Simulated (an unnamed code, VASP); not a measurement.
## Bi in VASP and in the unnamed code

```
Bi
1.0
     3.15239    0.00000    0.00000
     0.00000    3.15239    0.00000
     0.00000    0.00000    3.15239
Bi
1
Direct
  0.00000 0.00000 0.00000
```

Alike in both runs: task single point; functional LDA; k mesh 11 × 11 × 11; occupations fermi-dirac, width 0.1 eV; no spin polarisation.

```csv
,VASP,unnamed code
version,VASP 6.6.1,unnamed code
potentials or method,"VASP PAW LDA potentials, release 64 (Bi_d), cutoff 520 eV","plane waves (420 eV) with PAW, scalar-relativistic"
valence electrons in the cell,15,15
```

```tsv
	VASP	unnamed code	unnamed code less VASP
pressure (GPa)	2.9	2.8	-0.15
```

LDA's correlation is that of Perdew and Zunger in VASP and of Perdew and Wang (1992) in the unnamed code.

Neither program's run includes spin-orbit coupling.
